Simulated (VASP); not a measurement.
## TaN: single point with PBE

Crystal: TaN.

```
Ta N
1.0
     5.11492    0.00000    0.00000
    -2.55746    4.42965    0.00000
     0.00000    0.00000    2.86870
Ta N
3 3
Direct
  0.00000 0.00000 0.00000
  0.33333 0.66667 0.50000
  0.66667 0.33333 0.50000
  0.50000 0.00000 0.00000
  0.50000 0.50000 0.00000
  0.00000 0.50000 0.00000
```

```yaml
Program: VASP 6.6.1
Task: single point
Functional: PBE
Potentials_or_basis: VASP PAW PBE potentials, release 64 (Ta_pv, N)
Cutoff: 520 eV
k_mesh: 5 × 5 × 8
Occupations: fermi-dirac, width 0.03 eV
Spin: no spin polarisation
Dipole_correction: no
Further_INCAR_settings: ALGO = Normal; EDIFF = 1e-07; NBANDS = 33
```

The pressure is 26.7 GPa. The band gap on the k mesh is zero (bands 24 and 25 overlap by 2.28 eV).

Stress tensor (GPa, compression positive):
```
24.44  0.00  0.00
 0.00 24.44  0.00
 0.00  0.00 31.22
```

Levels at points of the mesh, in eV from the Fermi level:
```
           k point  band 20  band 21  band 22  band 23  band 24  band 25  band 26  band 27  band 28  band 29
(0.00, 0.00, 0.00)    -3.13    -3.13    -2.68    -2.19    -1.36    -1.36     0.82     0.82     1.37     2.32
(0.00, 0.00, 0.50)    -3.99    -3.27    -3.27    -2.07     0.92     0.92     1.52     1.95     2.67     2.67
```

It took 55 s on 1 thread of Intel(R) Xeon(R) Platinum 8259CL CPU @ 2.50GHz (Skylake/Cascade Lake), with other jobs on the host, peak memory 0.21 GiB.

Caveat: the stress differs along the axes, from 24 to 31 GPa; spin-orbit coupling is left out, which moves the levels of the heavy elements.
